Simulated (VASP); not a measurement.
# Cr (P6_3/mmc) in VASP: a series of runs

Aim: see how the results for Cr move with the level of theory and the settings. Levels: LDA, PBE, PBEsol, PBEsol-based global hybrid with 25 % exact exchange. Tasks: single point.

All numbers are computed with VASP 6.6.1; they aren't measurements. Logs are shortened: lines on timing, memory, paths and dates and some standing lists are left out, and cuts for length are marked.

## 1. The cell of the first run

It takes space group P6_3/mmc (No. 194, hexagonal). The conventional cell has a = 2.750 Å, b = 2.750 Å, c = 4.468 Å, α = 90.00°, β = 90.00°, γ = 120.00°. Cr (site symmetry -6m2) has 12 Cr at 2.74 to 2.75 Å within 3.6 Å.

This isn't the form of Cr at room conditions, which is bcc.

## 2. Single point, LDA, collinear spin, ferromagnetic start (14.63 Å³/atom)

INCAR reads:

```
SYSTEM = Cr
ALGO = Fast
EDIFF = 1E-7
ENCUT = 520
ISIF = 2
ISMEAR = -1
ISPIN = 2
LASPH = .TRUE.
LCHARG = .TRUE.
LELF = .TRUE.
LMAXMIX = 4
LORBIT = 11
LREAL = .FALSE.
LVHAR = .TRUE.
LWAVE = .FALSE.
MAGMOM = 3 3
NBANDS = 23
NELM = 150
PREC = Accurate
SIGMA = 0.05
```

KPOINTS reads:

```
k-points
0
G
  11 11 6
  0 0 0
```

POSCAR reads:

```
Cr
1.0
    2.7497146220      0.0000000000      0.0000000000
   -1.3748573110      2.3813227158      0.0000000000
    0.0000000000      0.0000000000      4.4680329708
Cr
2
Direct
    0.6666666667      0.3333333333      0.7500000000
    0.3333333333      0.6666666667      0.2500000000
```

Potentials or basis: VASP PAW LDA potentials, release 64 (Cr_pv).

Command:

```
$ cat potpaw_LDA.64/Cr_pv/POTCAR > POTCAR
$ mpirun -np 1 vasp_std > vasp.out
```

OUTCAR:

```text
SYSTEM = Cr
   EDIFF = 1E-7
   ENCUT = 520
   ISIF = 2
   ISMEAR = -1
   ISPIN = 2
   LASPH = .TRUE.
   LORBIT = 11
   LREAL = .FALSE.
   NELM = 150
   PREC = Accurate

 ion  position               nearest neighbor table
   1  0.667  0.333  0.750-   2 2.74   2 2.74   2 2.74   2 2.74   2 2.74   2 2.74
   2  0.333  0.667  0.250-   1 2.74   1 2.74   1 2.74   1 2.74   1 2.74   1 2.74

  LATTYP: Found a hexagonal cell.
 ALAT       =     2.7497146220
 C/A-ratio  =     1.6249078850

  Lattice vectors:

 A1 = (   2.7497146220,   0.0000000000,   0.0000000000)
 A2 = (  -1.3748573110,   2.3813227158,   0.0000000000)
 A3 = (   0.0000000000,   0.0000000000,   4.4680329708)

Analysis of symmetry for initial positions (statically):
=====================================================================
 Subroutine PRICEL returns:
 Original cell was already a primitive cell.

 Routine SETGRP: Setting up the symmetry group for a
 hexagonal supercell.

 Subroutine GETGRP returns: Found 24 space group operations
 (whereof 12 operations were pure point group operations)
 out of a pool of 24 trial point group operations.

The static configuration has the point symmetry D_3d.
 The point group associated with its full space group is D_6h.

Analysis of symmetry for dynamics (positions and initial velocities):
=====================================================================
 Subroutine PRICEL returns:
 Original cell was already a primitive cell.

 Routine SETGRP: Setting up the symmetry group for a
 hexagonal supercell.

 Subroutine GETGRP returns: Found 24 space group operations
 (whereof 12 operations were pure point group operations)
 out of a pool of 24 trial point group operations.

The dynamic configuration has the point symmetry D_3d.
 The point group associated with its full space group is D_6h.

Analysis of structural, dynamic, and magnetic symmetry:
=====================================================================
 Subroutine PRICEL returns:
 Original cell was already a primitive cell.

 Routine SETGRP: Setting up the symmetry group for a
 hexagonal supercell.

 Subroutine GETGRP returns: Found 24 space group operations
 (whereof 12 operations were pure point group operations)
 out of a pool of 24 trial point group operations.

The overall configuration has the point symmetry D_3d.
 The point group associated with its full space group is D_6h.

 Subroutine INISYM returns: Found 24 space group operations
 (whereof 12 operations are pure point group operations),
 and found     1 'primitive' translations

----------------------------------------------------------------------------------------

                                     Primitive cell

  volume of cell :      29.2565

  direct lattice vectors                    reciprocal lattice vectors
     2.749714622  0.000000000  0.000000000     0.363674103  0.209967342  0.000000000
    -1.374857311  2.381322716  0.000000000     0.000000000  0.419934683  0.000000000
     0.000000000  0.000000000  4.468032971     0.000000000  0.000000000  0.223812135

  length of vectors
     2.749714622  2.749714622  4.468032971     0.419934683  0.419934683  0.223812135

  position of ions in fractional coordinates (direct lattice)
     0.666666667  0.333333333  0.750000000
     0.333333333  0.666666667  0.250000000

  ion indices of the primitive-cell ions
   primitive index   ion index
                 1           1
                 2           2

----------------------------------------------------------------------------------------

 KPOINTS: k-points

Automatic generation of k-mesh.
 Grid dimensions read from file:
 generate k-points for:   11   11    6

 Generating k-lattice:

  Cartesian coordinates                     Fractional coordinates (reciprocal lattice)
     0.033061282  0.019087940  0.000000000     0.090909091 -0.000000000  0.000000000
     0.000000000  0.038175880  0.000000000     0.000000000  0.090909091  0.000000000
     0.000000000  0.000000000  0.037302023     0.000000000  0.000000000  0.166666667

  Length of vectors
     0.038175880  0.038175880  0.037302023

  Shift w.r.t. Gamma in fractional coordinates (k-lattice)
     0.000000000  0.000000000  0.000000000

 Subroutine IBZKPT returns following result:
 ===========================================

 Found     64 irreducible k-points:

 Following reciprocal coordinates:
            Coordinates               Weight
  0.000000  0.000000  0.000000      1.000000
  0.090909 -0.000000  0.000000      6.000000
  0.181818 -0.000000  0.000000      6.000000
  0.272727  0.000000  0.000000      6.000000
  0.363636  0.000000  0.000000      6.000000
  0.454545  0.000000  0.000000      6.000000
[... 16 lines left out ...]
  0.090909  0.090909  0.166667     12.000000
  0.181818  0.090909  0.166667     24.000000
 [... further k-points ...]
   k-points           NKPTS =     64   k-points in BZ     NKDIM =     64   number of bands    NBANDS=     23
   number of dos      NEDOS =    301   number of ions     NIONS =      2
   total plane-waves  NPLWV =  14400
   dimension x,y,z NGX =    20 NGY =   20 NGZ =   36
   dimension x,y,z NGXF=    40 NGYF=   40 NGZF=   72
   ions per type =               2
   NGX,Y,Z   is equivalent  to a cutoff of  12.09, 12.09, 13.39 a.u.
   NGXF,Y,Z  is equivalent  to a cutoff of  24.18, 24.18, 26.79 a.u.
 SYSTEM =  Cr
   PREC   = accura    normal or accurate (medium, high low for compatibility)
   ISTART =      0    job   : 0-new  1-cont  2-samecut
   ICHARG =      2    charge: 1-file 2-atom 10-const
   ISPIN  =      2    spin polarized calculation?
   LNONCOLLINEAR =      F non collinear calculations
   LSORBIT =      F    spin-orbit coupling
   LASPH  =      T    aspherical Exc in radial PAW
   ENCUT  =  520.0 eV  38.22 Ry    6.18 a.u.   5.11  5.11  8.31*2*pi/ulx,y,z
   NELM   =    150;   NELMIN=  2; NELMDL= -5     # of ELM steps
   EDIFF  = 0.1E-06   stopping-criterion for ELM
   LREAL  =      F    real-space projection
   EDIFFG = 0.1E-05   stopping-criterion for IOM
   NSW    =      0    number of steps for IOM
   IBRION =     -1    ionic relax: 0-MD 1-quasi-New 2-CG
   NFREE  =      0    steps in history (QN), initial steepest desc. (CG)
   ISIF   =      2    stress and relaxation
   ISYM   =      2    0-nonsym 1-usesym 2-fastsym
   POTIM  = 0.5000    time-step for ionic-motion
   TEBEG  =    0.0;   TEEND  =   0.0 temperature during run
   PSTRESS=    0.0 pullay stress
   NELECT =      24.0000    total number of electrons
   NUPDOWN=      -1.0000    fix difference up-down
   EMIN   =  10.00;   EMAX   =-10.00  energy-range for DOS
   EFERMI =   0.00;   METHOD = LEGACY
   ISMEAR =    -1;   SIGMA  =   0.05  broadening in eV -4-tet -1-fermi 0-gaus
   EFERMI_NEDOS =   21; number of points for ismear=-14 and -15
   IALGO  =     68    algorithm
   IMIX   =      4    mixing-type and parameters
     AMIX     =   0.40;   BMIX     =  1.00
     AMIX_MAG =   1.60;   BMIX_MAG =  1.00
  volume/ion in A,a.u.               =      14.63        98.72
  Fermi-wavevector in a.u.,A,eV,Ry     =   1.532514  2.896032 31.954638  2.348600
  Thomas-Fermi vector in A             =   2.639710
   LORBIT       =     11    0 simple, 1 ext, 2 COOP (PROOUT), +10 PAW based schemes
   GGA     = CA    functional components
   LHFCALC =     F    Hartree Fock is set to
   AEXX    =    0.0000 exact exchange contribution
   IVDW    =     0    specifies the selected vdW correction
   LEPSILON=     F    determine dielectric tensor
   LRPA    =     F    only Hartree local field effects (RPA)
 spin polarized calculation
 RMM-DIIS sequential band-by-band and
  energy-cutoff  :      520.00
  volume of cell :       29.26
 maximum number of plane-waves:       799
   NGX = 11   NGY = 11   NGZ = 17

 number of electron      24.0000016 magnetization       1.2824547

 Free energy of the ion-electron system (eV)
  ---------------------------------------------------
  ext. energy  EPLUGINS =         0.00000000
  ---------------------------------------------------
  free energy    TOTEN  =       -19.18569022 eV

  energy without entropy =      -19.14399237  energy(sigma->0) =      -19.16484129

 E-fermi :   7.5875     XC(G=0): -12.6511

 val. band max:        7.5840494093   @ k =   0.3636   0.0000   0.5000
 cond. band min:       7.5920831151   @ k =   0.3636   0.0909   0.3333
 fundamental gap:      0.0080337058
 Fermi energy:         7.5875431494

 spin component 1

 k-point     1 :       0.0000    0.0000    0.0000
  band No.  band energies     occupation
      1     -35.3291      1.00000
      2     -35.0084      1.00000
      3     -35.0084      1.00000
      4     -34.9481      1.00000
      5     -34.9481      1.00000
      6     -34.8903      1.00000
[... 15 lines left out ...]
     22      25.3526      0.00000
     23      27.8875      0.00000

 k-point     2 :       0.0909   -0.0000    0.0000
  band No.  band energies     occupation
      1     -35.3176      1.00000
      2     -35.0341      1.00000
      3     -35.0167      1.00000
      4     -34.9747      1.00000
      5     -34.9522      1.00000
      6     -34.8948      1.00000
[... 15 lines left out ...]
     22      24.4641      0.00000
     23      26.3702      0.00000

 k-point     3 :       0.1818   -0.0000    0.0000
  band No.  band energies     occupation
      1     -35.2850      1.00000
      2     -35.1032      1.00000
      3     -35.0449      1.00000
      4     -35.0381      1.00000
      5     -34.9638      1.00000
      6     -34.9083      1.00000
[... 15 lines left out ...]
     22      21.5551      0.00000
     23      24.6827      0.00000
[... 495 lines left out ...]
 k-point    23 :       0.0909    0.0909    0.1667
  band No.  band energies     occupation
      1     -35.2740      1.00000
      2     -35.0684      1.00000
      3     -35.0482      1.00000
      4     -35.0154      1.00000
      5     -34.9685      1.00000
      6     -34.9218      1.00000
[... 15 lines left out ...]
     22      23.0887      0.00000
     23      23.8319      0.00000

 k-point    24 :       0.1818    0.0909    0.1667
  band No.  band energies     occupation
      1     -35.2497      1.00000
      2     -35.1350      1.00000
      3     -35.1177      1.00000
      4     -35.0477      1.00000
      5     -34.9883      1.00000
      6     -34.9334      1.00000
[... 15 lines left out ...]
     22      20.2632      0.00000
     23      22.1023      0.00000

 [... further k-points ...]

 spin component 2

 k-point     1 :       0.0000    0.0000    0.0000
  band No.  band energies     occupation
      1     -34.8107      1.00000
      2     -34.4534      1.00000
      3     -34.4534      1.00000
      4     -34.3922      1.00000
      5     -34.3922      1.00000
      6     -34.3646      1.00000
[... 15 lines left out ...]
     22      25.5183      0.00000
     23      28.0647      0.00000

 k-point     2 :       0.0909   -0.0000    0.0000
  band No.  band energies     occupation
      1     -34.7989      1.00000
      2     -34.4795      1.00000
      3     -34.4618      1.00000
      4     -34.4193      1.00000
      5     -34.3964      1.00000
      6     -34.3691      1.00000
[... 15 lines left out ...]
     22      24.6913      0.00000
     23      26.6083      0.00000

 k-point     3 :       0.1818   -0.0000    0.0000
  band No.  band energies     occupation
      1     -34.7657      1.00000
      2     -34.5499      1.00000
      3     -34.4907      1.00000
      4     -34.4836      1.00000
      5     -34.4081      1.00000
      6     -34.3829      1.00000
[... 15 lines left out ...]
     22      21.8455      0.00000
     23      24.9657      0.00000
[... 495 lines left out ...]
 k-point    23 :       0.0909    0.0909    0.1667
  band No.  band energies     occupation
      1     -34.7541      1.00000
      2     -34.5150      1.00000
      3     -34.4955      1.00000
      4     -34.4625      1.00000
      5     -34.4129      1.00000
      6     -34.3931      1.00000
[... 15 lines left out ...]
     22      23.3502      0.00000
     23      24.1195      0.00000

 k-point    24 :       0.1818    0.0909    0.1667
  band No.  band energies     occupation
      1     -34.7265      1.00000
      2     -34.5852      1.00000
      3     -34.5671      1.00000
      4     -34.4943      1.00000
      5     -34.4333      1.00000
      6     -34.4056      1.00000
[... 15 lines left out ...]
     22      20.5660      0.00000
     23      22.3912      0.00000

 [... further k-points ...]

------------------------ aborting loop because EDIFF is reached ----------------------------------------

  FORCE on cell =-STRESS in cart. coord.  units (eV):
  Direction    XX          YY          ZZ          XY          YZ          ZX
  --------------------------------------------------------------------------------------
  -------------------------------------------------------------------------------------
  Total       -7.7704148     -7.7704148     -6.8341203      0.0000000     -0.0000000      0.0000000
  in kB     -425.5323099   -425.5323099   -374.2578805      0.0000000     -0.0000000      0.0000000
  external PRESSURE =    -408.4408334 kB  Pullay stress =       0.0000000 kB

 VOLUME and BASIS-vectors are now :
 -----------------------------------------------------------------------------
  energy-cutoff  :      520.00
  volume of cell :       29.26
      direct lattice vectors                 reciprocal lattice vectors
     2.749714622  0.000000000  0.000000000     0.363674103  0.209967342  0.000000000
    -1.374857311  2.381322716  0.000000000     0.000000000  0.419934683  0.000000000
     0.000000000  0.000000000  4.468032971     0.000000000  0.000000000  0.223812135

 POSITION                                       TOTAL-FORCE (eV/Angst)
 -----------------------------------------------------------------------------------
      1.37486      0.79377      3.35102        -0.000000      0.000000      0.000000
     -0.00000      1.58755      1.11701         0.000000     -0.000000      0.000000
 -----------------------------------------------------------------------------------
    total drift:                               -0.000000      0.000000     -0.000000

  FREE ENERGIE OF THE ION-ELECTRON SYSTEM (eV)
  ---------------------------------------------------
  free  energy   TOTEN  =       -19.1856902188 eV

  energy  without entropy=      -19.1439923668  energy(sigma->0) =      -19.16484129

 total charge

# of ion       s       p       d       tot
------------------------------------------
    1        0.367   6.255   4.052  10.674
    2        0.367   6.255   4.052  10.674
--------------------------------------------------
tot          0.733  12.511   8.105  21.349

 magnetization (x)

# of ion       s       p       d       tot
------------------------------------------
    1        0.002   0.016   0.572   0.590
    2        0.002   0.016   0.572   0.590
--------------------------------------------------
tot          0.005   0.032   1.144   1.180
```

Run time: 90 s. Hardware: 1 thread of Intel Xeon Platinum 8375C at 2.90GHz (Ice Lake), shared host; peak memory 0.17 GiB.

Results:

```
Free energy                                           : -19.1857 eV
Pressure                                              : -40.8 GPa
Net moment                                            : 1.28 μB per cell
Site moments                                          : Cr +0.59 μB
Valence electrons inside the program's atomic spheres : Cr 10.67
```

Caveat: the stress differs along the axes, from -43 to -37 GPa; an empty level that is flat over the whole mesh can mark a ghost state of the potentials, or a narrow d or f band.

[end of part 1 of 2]
